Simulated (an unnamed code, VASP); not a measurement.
Zr3CdC: VASP beside the unnamed code

The input INCAR:

```
SYSTEM = Zr3CdC
  PREC = Accurate
  ENCUT = 520
  EDIFF = 1E-6
  ISMEAR = 0
  SIGMA = 0.1
  LREAL = .FALSE.
  LASPH = .TRUE.
  NELM = 80
  ALGO = Normal
  ISIF = 2
  LWAVE = .FALSE.
  LCHARG = .FALSE.
  GGA = PE
  NBANDS = 34
```

File KPOINTS:

```
regular mesh
0
G
  8 8 8
  0 0 0
```

File POSCAR:

```
Zr3CdC
1.0
    4.3813741528      0.0000000000      0.0000000000
    0.0000000000      4.3813741528      0.0000000000
    0.0000000000      0.0000000000      4.3813741528
Zr Cd C
3 1 1
Direct
    0.0000000000      0.5000000000      0.5000000000
    0.5000000000      0.0000000000      0.5000000000
    0.5000000000      0.5000000000      0.0000000000
    0.0000000000      0.0000000000      0.0000000000
    0.5000000000      0.5000000000      0.5000000000
```

Input for the unnamed code:

```yaml
crystal:
  lattice:
    - [4.3813741528, 0.0, 0.0]
    - [0.0, 4.3813741528, 0.0]
    - [0.0, 0.0, 4.3813741528]
  atoms:
    - { symbol: Zr, position: [0.0, 0.5, 0.5] }
    - { symbol: Zr, position: [0.5, 0.0, 0.5] }
    - { symbol: Zr, position: [0.5, 0.5, 0.0] }
    - { symbol: Cd, position: [0.0, 0.0, 0.0] }
    - { symbol: C, position: [0.5, 0.5, 0.5] }
basis:
  ecutwfc: 420
kpoints:
  mp_grid: { grid: [8, 8, 8] }
hamiltonian:
  xc: pbe
scf:
  occupations: { method: gaussian, width: 0.1 }
output:
  forces: true
  stress: true
  eigenvalues: true
```

Alike in both runs: task single point; functional PBE; k mesh 8 × 8 × 8; occupations gaussian, width 0.1 eV; no spin polarisation.

```csv
,VASP,unnamed code
version,VASP 6.6.1,unnamed code
potentials or method,"VASP PAW PBE potentials, release 64 (Zr_sv, Cd, C)","scalar-relativistic, plane waves, PAW"
plane-wave cutoff (eV),520,420
valence electrons in the cell,52,60
```

VASP gave:

```
gap on the k mesh at the Fermi level (eV) : none
pressure (GPa)                            : 21.9
```

Task: Estimate the unnamed code's values.

Result: gap on the k mesh at the Fermi level (eV): none; pressure (GPa): 21.7.

A gap of «none» marks a metal or a gap that the smearing closes. VASP's potentials hold 52 valence electrons a cell and the unnamed code's 60, so a difference there can come from the potentials and not from the codes.

Run times:

|  | VASP | unnamed code |
| --- | --- | --- |
| wall time | not given | 1.5 s |
| run on | 1 core | 1 thread |
| processor | Intel Xeon 6975P-C (Granite Rapids) | AMD EPYC 9R45 (Zen 5) |
| launch command | `mpirun -np 1 vasp_std > vasp.out` | `dft run input.yaml --threads 1 --pin off --max-ram 2048MiB --backend cpu --events-out ev --progress --plain --runs-dir out` |

Each run was timed once on a shared host, so it is rough. A time includes anything else that the run computed. The unnamed code was a development build.
